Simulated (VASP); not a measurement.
# Be2TeI (P-6m2) in VASP: a series of runs

The runs below take Be2TeI through single point, relaxation of cell and atoms, with PBE.

Program: VASP 6.6.1. These are calculated values, not measurements. Logs are shortened: lines on timing, memory, paths and dates and some standing lists are left out, and cuts for length are marked.

## 1. The cell of the first run

It takes space group P-6m2 (No. 187, hexagonal). The conventional cell has a = 3.842 Å, b = 3.842 Å, c = 6.537 Å, α = 90.00°, β = 90.00°, γ = 120.00°. Within 3.4 Å of Be (site symmetry 3m) lie 3 Te at 2.61 Å and 1 Be at 2.76 Å and 3 I at 2.91 Å. Te (site symmetry -6m2) has 6 Be at 2.61 Å within 3.4 Å. Within 4.0 Å of I (site symmetry -6m2) lie 6 Be at 2.91 Å and 6 I at 3.84 Å and 6 Te at 3.95 Å.

## 2. Single point, PBE

The input, INCAR:

```
ALGO = Fast
EDIFF = 1E-7
ENCUT = 520
GGA = PE
ISIF = 2
ISMEAR = 0
LASPH = True
LCHARG = False
LREAL = False
LWAVE = False
NBANDS = 27
NELM = 80
PREC = Accurate
SIGMA = 0.2
```

The input, KPOINTS:

```
k-points
0
Gamma
  6 4 4
```

The input, POSCAR:

```
Be2TeI
1.0
   -1.9209479939      3.3271795241      0.0000000000
    0.0000000000      0.0000000000      6.5370293228
    5.7628439816      3.3271795241      0.0000000000
Be Te I
4 2 2
Direct
    1.0000000000      0.2111758858      0.3333333333
    0.5000000000      0.2111758858      0.8333333333
    1.0000000000      0.7888241142      0.3333333333
    0.5000000000      0.7888241142      0.8333333333
    0.5000000000      0.0000000000      0.5000000000
    1.0000000000      0.0000000000      1.0000000000
    0.5000000000      0.5000000000      0.1666666667
    0.0000000000      0.5000000000      0.6666666667
```

Potentials or basis: VASP PAW PBE potentials, release 64 (Be, Te, I).

On the command line:

```
> cat potpaw_PBE.64/Be/POTCAR potpaw_PBE.64/Te/POTCAR potpaw_PBE.64/I/POTCAR > POTCAR
> mpirun -np 1 vasp_std > vasp.out
```

OUTCAR:

```text
EDIFF = 1E-7
   ENCUT = 520
   GGA = PE
   ISIF = 2
   ISMEAR = 0
   LASPH = True
   LREAL = False
   NELM = 80
   PREC = Accurate

 ion  position               nearest neighbor table
   1  0.000  0.211  0.333-   6 2.61   5 2.61   5 2.61   7 2.91   7 2.91   8 2.91
   2  0.500  0.211  0.833-   5 2.61   6 2.61   6 2.61   8 2.91   8 2.91   7 2.91
   3  0.000  0.789  0.333-   6 2.61   5 2.61   5 2.61   7 2.91   7 2.91   8 2.91
   4  0.500  0.789  0.833-   5 2.61   6 2.61   6 2.61   8 2.91   8 2.91   7 2.91
   5  0.500  0.000  0.500-   2 2.61   4 2.61   1 2.61   3 2.61   3 2.61   1 2.61
   6  0.000  0.000  0.000-   1 2.61   3 2.61   2 2.61   4 2.61   2 2.61   4 2.61
   7  0.500  0.500  0.167-   1 2.91   3 2.91   1 2.91   3 2.91   2 2.91   4 2.91
   8  0.000  0.500  0.667-   2 2.91   4 2.91   2 2.91   4 2.91   3 2.91   1 2.91

  LATTYP: Found a simple orthorhombic cell.
 ALAT       =     3.8418959878
 B/A-ratio  =     1.7015112704
 C/A-ratio  =     1.7320508076

  Lattice vectors:

 A1 = (  -1.9209479939,   3.3271795241,   0.0000000000)
 A2 = (   0.0000000000,   0.0000000000,   6.5370293228)
 A3 = (   5.7628439816,   3.3271795241,   0.0000000000)

Analysis of symmetry for initial positions (statically):
=====================================================================
 Subroutine PRICEL returns following result:

  LATTYP: Found a hexagonal cell.
 ALAT       =     3.8418959877
 C/A-ratio  =     1.7015112704

  Lattice vectors:

 A1 = (   1.9209479939,   3.3271795241,   0.0000000000)
 A2 = (  -3.8418959877,   0.0000000000,   0.0000000000)
 A3 = (   0.0000000000,   0.0000000000,   6.5370293228)

   2 primitive cells build up your supercell.

 Routine SETGRP: Setting up the symmetry group for a
 simple orthorhombic supercell.

 Subroutine GETGRP returns: Found  4 space group operations
 (whereof  4 operations were pure point group operations)
 out of a pool of  8 trial point group operations.

The static configuration has the point symmetry C_2v.

Analysis of symmetry for dynamics (positions and initial velocities):
=====================================================================
 Subroutine PRICEL returns following result:

  LATTYP: Found a hexagonal cell.
 ALAT       =     3.8418959877
 C/A-ratio  =     1.7015112704

  Lattice vectors:

[... 120 lines left out ...]
   NSW    =      0    number of steps for IOM
   IBRION =     -1    ionic relax: 0-MD 1-quasi-New 2-CG
   NFREE  =      0    steps in history (QN), initial steepest desc. (CG)
   ISIF   =      2    stress and relaxation
   ISYM   =      2    0-nonsym 1-usesym 2-fastsym
   POTIM  = 0.5000    time-step for ionic-motion
   TEBEG  =    0.0;   TEEND  =   0.0 temperature during run
   PSTRESS=    0.0 pullay stress
   NELECT =      34.0000    total number of electrons
   NUPDOWN=      -1.0000    fix difference up-down
   EMIN   =  10.00;   EMAX   =-10.00  energy-range for DOS
   EFERMI =   0.00;   METHOD = LEGACY
   ISMEAR =     0;   SIGMA  =   0.20  broadening in eV -4-tet -1-fermi 0-gaus
   EFERMI_NEDOS =   21; number of points for ismear=-14 and -15
   IALGO  =     68    algorithm
   IMIX   =      4    mixing-type and parameters
     AMIX     =   0.40;   BMIX     =  1.00
     AMIX_MAG =   1.60;   BMIX_MAG =  1.00
  volume/ion in A,a.u.               =      20.89       140.97
  Fermi-wavevector in a.u.,A,eV,Ry     =   0.962846  1.819516 12.613599  0.927073
  Thomas-Fermi vector in A             =   2.092341
   LORBIT       =      0    0 simple, 1 ext, 2 COOP (PROOUT), +10 PAW based schemes
   GGA     = PE    functional components
   LHFCALC =     F    Hartree Fock is set to
   AEXX    =    0.0000 exact exchange contribution
   IVDW    =     0    specifies the selected vdW correction
   LEPSILON=     F    determine dielectric tensor
   LRPA    =     F    only Hartree local field effects (RPA)
 non-spin polarized calculation
 RMM-DIIS sequential band-by-band and
 Gauss-broadening in eV      SIGMA  =   0.20
  energy-cutoff  :      520.00
  volume of cell :      167.12
 maximum number of plane-waves:      4528
 NGX is ok and might be reduce to    30
   NGX = 15   NGY = 25   NGZ = 25

 number of electron      33.9999999 magnetization

 Free energy of the ion-electron system (eV)
  ---------------------------------------------------
  ext. energy  EPLUGINS =         0.00000000
  ---------------------------------------------------
  free energy    TOTEN  =       -21.96213387 eV

  energy without entropy =      -21.91981817  energy(sigma->0) =      -21.94097602

 E-fermi :   7.4433     XC(G=0):  -9.6054

 val. band max:        7.4279318695   @ k =   0.0000   0.5000   0.2500
 cond. band min:       7.4983197843   @ k =   0.1667   0.5000  -0.0000
 fundamental gap:      0.0703879148
 Fermi energy:         7.4433454185

 k-point     1 :       0.0000    0.0000    0.0000
  band No.  band energies     occupation
      1      -7.6684      2.00000
      2      -6.6157      2.00000
      3      -5.9320      2.00000
      4      -4.8093      2.00000
      5      -0.2114      2.00000
      6      -0.0130      2.00000
[... 709 lines left out ...]
     26      10.6308      0.00000
     27      11.0215      0.00000

 [... further k-points ...]

------------------------ aborting loop because EDIFF is reached ----------------------------------------

  FORCE on cell =-STRESS in cart. coord.  units (eV):
  Direction    XX          YY          ZZ          XY          YZ          ZX
  --------------------------------------------------------------------------------------
  -------------------------------------------------------------------------------------
  Total        0.0817174      0.0676123      0.0285406      0.0122153      0.0000000      0.0000000
  in kB        0.7834168      0.6481929      0.2736158      0.1171074      0.0000000      0.0000000
  external PRESSURE =       0.5684085 kB  Pullay stress =       0.0000000 kB

 VOLUME and BASIS-vectors are now :
 -----------------------------------------------------------------------------
  energy-cutoff  :      520.00
  volume of cell :      167.12
      direct lattice vectors                 reciprocal lattice vectors
    -1.920947994  3.327179524  0.000000000    -0.130144075  0.225416150  0.000000000
     0.000000000  0.000000000  6.537029323     0.000000000  0.000000000  0.152974685
     5.762843982  3.327179524  0.000000000     0.130144075  0.075138717  0.000000000

 POSITION                                       TOTAL-FORCE (eV/Angst)
 -----------------------------------------------------------------------------------
      1.92095      1.10906      1.38046         0.002552      0.001473      0.007411
      3.84190      4.43624      1.38046         0.002552      0.001473      0.007411
      1.92095      1.10906      5.15657         0.002552      0.001473     -0.007411
      3.84190      4.43624      5.15657         0.002552      0.001473     -0.007411
      1.92095      3.32718      0.00000        -0.019100     -0.011028      0.000000
      0.00000      0.00000      0.00000        -0.019100     -0.011028      0.000000
      0.00000      2.21812      3.26851         0.013996      0.008081     -0.000000
      3.84190      2.21812      3.26851         0.013996      0.008081     -0.000000
 -----------------------------------------------------------------------------------
    total drift:                                0.000095      0.000055     -0.000000

  FREE ENERGIE OF THE ION-ELECTRON SYSTEM (eV)
  ---------------------------------------------------
  free  energy   TOTEN  =       -21.9621338730 eV

  energy  without entropy=      -21.9198181663  energy(sigma->0) =      -21.94097602
```

OSZICAR:

```text
N       E                     dE             d eps       ncg     rms          rms(c)
DAV:   1     0.127195069124E+03    0.12720E+03   -0.12617E+04  1944   0.103E+03
DAV:   2    -0.104150065279E+02   -0.13761E+03   -0.12890E+03  2462   0.161E+02
DAV:   3    -0.218079688472E+02   -0.11393E+02   -0.11196E+02  2570   0.506E+01
DAV:   4    -0.220735459212E+02   -0.26558E+00   -0.26474E+00  2409   0.875E+00
DAV:   5    -0.220808635600E+02   -0.73176E-02   -0.73151E-02  2587   0.156E+00    0.102E+01
RMM:   6    -0.219817646656E+02    0.99099E-01   -0.88651E-02  2009   0.978E-01    0.612E+00
RMM:   7    -0.219635402857E+02    0.18224E-01   -0.14491E-01  2223   0.129E+00    0.446E-01
RMM:   8    -0.219617523679E+02    0.17879E-02   -0.17279E-02  2184   0.613E-01    0.971E-02
RMM:   9    -0.219620798146E+02   -0.32745E-03   -0.30118E-03  2483   0.255E-01    0.795E-02
RMM:  10    -0.219621255894E+02   -0.45775E-04   -0.47472E-04  2555   0.109E-01    0.373E-02
RMM:  11    -0.219621349999E+02   -0.94105E-05   -0.14468E-04  2636   0.497E-02    0.202E-02
RMM:  12    -0.219621330224E+02    0.19775E-05   -0.14145E-05  2521   0.187E-02    0.445E-03
RMM:  13    -0.219621344971E+02   -0.14748E-05   -0.51649E-06  2539   0.996E-03    0.826E-03
RMM:  14    -0.219621347314E+02   -0.23424E-06   -0.91579E-07  2446   0.454E-03    0.120E-02
RMM:  15    -0.219621345702E+02    0.16115E-06   -0.89335E-08  1729   0.163E-03    0.124E-02
RMM:  16    -0.219621341808E+02    0.38940E-06   -0.56101E-08  1617   0.109E-03    0.115E-02
RMM:  17    -0.219621338625E+02    0.31830E-06   -0.35266E-08  1557   0.742E-04    0.931E-03
RMM:  18    -0.219621338730E+02   -0.10498E-07   -0.48061E-09  1172   0.383E-04
   1 F= -.21962134E+02 E0= -.21940976E+02  d E =-.423157E-01
```

stdout:

```text
POSCAR found type information on POSCAR BeTeI
 POSCAR found :  3 types and       8 ions
 scaLAPACK will be used
 LDA part: xc-table for (Slater+PW92), standard interpolation
 POSCAR, INCAR and KPOINTS ok, starting setup
 FFT: planning ... GRIDC
 FFT: planning ... GRID_SOFT
 FFT: planning ... GRID
 WAVECAR not read
 entering main loop
```

Wall time 4.9 min (1 thread of Oxide Virtual Turin-like, shared host); peak memory 0.32 GiB.

Results:

```
Free energy            : -21.9621 eV
Pressure               : 0.1 GPa
Largest force          : 0.022 eV/Å
Band gap on the k mesh : zero (bands 17 and 18 overlap by 2.45 eV)
```

Forces on the atoms (eV/Å):
```
Be   0.003  0.001  0.007
Be   0.003  0.001  0.007
Be   0.003  0.001 -0.007
Be   0.003  0.001 -0.007
Te  -0.019 -0.011  0.000
Te  -0.019 -0.011  0.000
I    0.014  0.008  0.000
I    0.014  0.008  0.000
```

Caveat: spin-orbit coupling is left out, which moves the levels of the heavy elements.

## 3. Single point, PBE

The input, INCAR:

```
SYSTEM = Be2TeI
ALGO = Normal ; EDIFF = 1E-7
ENCUT = 520 ; GGA = PE
ISIF = 2 ; ISMEAR = 0
LASPH = .TRUE. ; LCHARG = .FALSE.
LREAL = .FALSE. ; LWAVE = .FALSE.
NBANDS = 16 ; NELM = 60
PREC = Accurate ; SIGMA = 0.1
```

The input, KPOINTS:

```
k-points
0
G
  12 12 8
  0 0 0
```

The input, POSCAR:

```
Be2TeI
1.0
    3.8418959878      0.0000000000      0.0000000000
   -1.9209479939      3.3271795241      0.0000000000
    0.0000000000      0.0000000000      6.5370293228
Be Te I
2 1 1
Direct
    0.6666666667      0.3333333333      0.2111758858
    0.6666666667      0.3333333333      0.7888241142
    0.0000000000      0.0000000000      0.0000000000
    0.3333333333      0.6666666667      0.5000000000
```

Potentials or basis: VASP PAW PBE potentials, release 64 (Be, Te, I).

On the command line:

```
> cat potpaw_PBE.64/Be/POTCAR potpaw_PBE.64/Te/POTCAR potpaw_PBE.64/I/POTCAR > POTCAR
> mpirun -np 1 vasp_std > vasp.out
```

Wall time 3.2 min (1 thread of Oxide Virtual Turin-like, shared host); peak memory 0.27 GiB.

Results (log left out):

```yaml
Free_energy: -10.9783 eV
Pressure: 0.1 GPa
Largest_force: 0.005 eV/Å
Band_gap_on_the_k_mesh: zero (an odd number of electrons rules out a gap without spin polarisation)
```

Forces on the atoms (eV/Å):
```
Be   0.000  0.000  0.005
Be   0.000  0.000 -0.005
Te   0.000  0.000  0.000
I    0.000  0.000  0.000
```

Levels at points of the mesh, in eV from the Fermi level:
```csv
k point,band 6,band 7,band 8,band 9,band 10,band 11
"(0.00, 0.00, 0.00)",-2.18,-1.81,-1.81,0.33,1.15,2.97
"(0.50, 0.00, 0.00)",-4.18,-4.05,-2.34,0.29,0.64,1.40
"(0.00, 0.00, 0.50)",-2.31,-1.79,-1.79,1.21,1.84,2.49
"(0.50, 0.00, 0.50)",-3.48,-3.47,-3.44,-0.39,-0.21,1.51
```

Caveat: spin-orbit coupling is left out, which moves the levels of the heavy elements; an odd number of electrons without spin polarisation forces a metal; a magnetic or distorted state may lie lower.

## 4. Relaxation of cell and atoms, PBE

The input, INCAR:

```
PREC     = Accurate       # precision mode
ENCUT    = 600            # plane-wave cutoff, eV
EDIFF    = 1E-6           # SCF threshold, eV
ISMEAR   = 0              # smearing method
SIGMA    = 0.1            # smearing width, eV
LREAL    = F              # projectors in reciprocal space
LASPH    = T              # aspherical terms in the spheres
NELM     = 80             # most SCF steps
ALGO     = Fast           # electronic algorithm
ISIF     = 3              # what is computed and relaxed
LWAVE    = F              # write WAVECAR
LCHARG   = F              # write CHGCAR
GGA      = PE             # functional
IBRION   = 2              # ionic algorithm
NSW      = 100            # ionic steps
EDIFFG   = -0.01          # ionic threshold
```

The input, KPOINTS:

```
regular mesh
0
Gamma
  12 12 8
```

The input, POSCAR:

```
Be2TeI
1.0
    3.8549418927      0.0000000000      0.0000000000
   -1.9274709464      3.3384776092      0.0000000000
    0.0000000000      0.0000000000      6.5130761889
Be Te I
2 1 1
Direct
    0.6666666667      0.3333333333      0.2109113938
    0.6666666667      0.3333333333      0.7890886062
    0.0000000000      0.0000000000      0.0000000000
    0.3333333333      0.6666666667      0.5000000000
```

On the command line:

```
> cat potpaw_PBE.64/Be/POTCAR potpaw_PBE.64/Te/POTCAR potpaw_PBE.64/I/POTCAR > POTCAR
> mpirun -np 1 vasp_std > vasp.out
```

Run time: 4.6 min. Hardware: 1 thread of Oxide Virtual Turin-like, shared host; peak memory 0.31 GiB.

Results (log left out):

- Free energy: -10.9783 eV
- Relaxed volume: 20.92 Å³/atom
- Relaxed cell: a = 3.844 Å, b = 3.844 Å, c = 6.539 Å, α = 90.00°, β = 90.00°, γ = 120.00°
- Space group after relaxing (to 0.1 Å): P-6m2 (No. 187)
- Energy gained by relaxing: 0.2 meV/atom
- Ionic steps: 8
- Pressure after relaxing: 0.0 GPa
- Largest force after relaxing: 0.006 eV/Å
- Band gap on the k mesh: zero (an odd number of electrons rules out a gap without spin polarisation)

Forces on the atoms (eV/Å):
```
Be   0.000  0.000  0.006
Be   0.000  0.000 -0.006
Te   0.000  0.000  0.000
I    0.000  0.000  0.000
```

Step by step:
| step | energy change (eV) | largest force (eV/Å) | pressure (GPa) | volume (Å³) |
| --- | --- | --- | --- | --- |
| 1 | 0.0000 | 0.0064 | -0.10 | 83.82 |
| 2 | -0.0008 | 0.0098 | 0.00 | 83.66 |
| 3 | -0.0009 | 0.0123 | 0.07 | 83.55 |
| 4 | -0.0009 | 0.0119 | 0.06 | 83.57 |
| 5 | -0.0009 | 0.0117 | 0.06 | 83.58 |
| 6 | -0.0009 | 0.0115 | 0.05 | 83.59 |
| 7 | -0.0009 | 0.0117 | 0.05 | 83.58 |
| 8 | -0.0009 | 0.0063 | 0.00 | 83.66 |

Final structure:
```yaml
crystal:
  lattice:
    - [3.84375, 0.00000, 0.00000]
    - [-1.92188, 3.32879, 0.00000]
    - [0.00000, 0.00000, 6.53870]
  atoms:
    - { symbol: Be, position: [0.66667, 0.33333, 0.21108] }
    - { symbol: Be, position: [0.66667, 0.33333, 0.78892] }
    - { symbol: Te, position: [0.00000, 0.00000, 0.00000] }
    - { symbol: I, position: [0.33333, 0.66667, 0.50000] }
```

Levels at points of the mesh, in eV from the Fermi level:
| k point | band 5 | band 6 | band 7 | band 8 | band 9 | band 10 | band 11 | band 12 |
| --- | --- | --- | --- | --- | --- | --- | --- | --- |
| (0.00, 0.00, 0.00) | -2.34 | -2.18 | -1.82 | -1.82 | 0.33 | 1.14 | 2.97 | 2.97 |
| (0.50, 0.00, 0.00) | -5.45 | -4.17 | -4.05 | -2.34 | 0.29 | 0.64 | 1.40 | 1.56 |
| (0.00, 0.00, 0.50) | -2.30 | -2.30 | -1.79 | -1.79 | 1.20 | 1.84 | 2.48 | 2.48 |
| (0.50, 0.00, 0.50) | -3.97 | -3.48 | -3.47 | -3.44 | -0.39 | -0.20 | 1.51 | 2.43 |

Caveat: spin-orbit coupling is left out, which moves the levels of the heavy elements; an odd number of electrons without spin polarisation forces a metal; a magnetic or distorted state may lie lower.

## 5. Overview

| task | cell | k mesh | cutoff (eV) | smearing | gap on the mesh (eV) | pressure (GPa) | largest force (eV/Å) |
| --- | --- | --- | --- | --- | --- | --- | --- |
| single point | a = 3.842, b = 6.537, c = 6.654 Å, 8 atoms, atomic positions A | 6 × 4 × 4 | 520 | gaussian 0.2 eV | none | 0.1 | 0.02 |
| single point | a = 3.842, b = 3.842, c = 6.537 Å, angles 90.0, 90.0, 120.0°, 4 atoms, atomic positions B | 12 × 12 × 8 | 520 | gaussian 0.1 eV | none | 0.1 | - |
| relaxation of cell and atoms | relaxed from a = 3.855, b = 3.855, c = 6.513 Å, angles 90.0, 90.0, 120.0°, 4 atoms, atomic positions C | 12 × 12 × 8 | 600 | gaussian 0.1 eV | none | 0.0 | 0.01 |

Alike in all rows: level PBE; potentials or basis VASP PAW PBE potentials, release 64 (Be, Te, I); no spin polarisation.

Caveats: spin-orbit coupling is left out, which moves the levels of the heavy elements; an odd number of electrons without spin polarisation forces a metal (at least some runs); a magnetic or distorted state may lie lower (at least some runs).

Total energies depend on the potentials used, so only differences within one code and one set of settings carry meaning.

The gap in the log of VASP goes by the Fermi energy; the results here count the filled bands.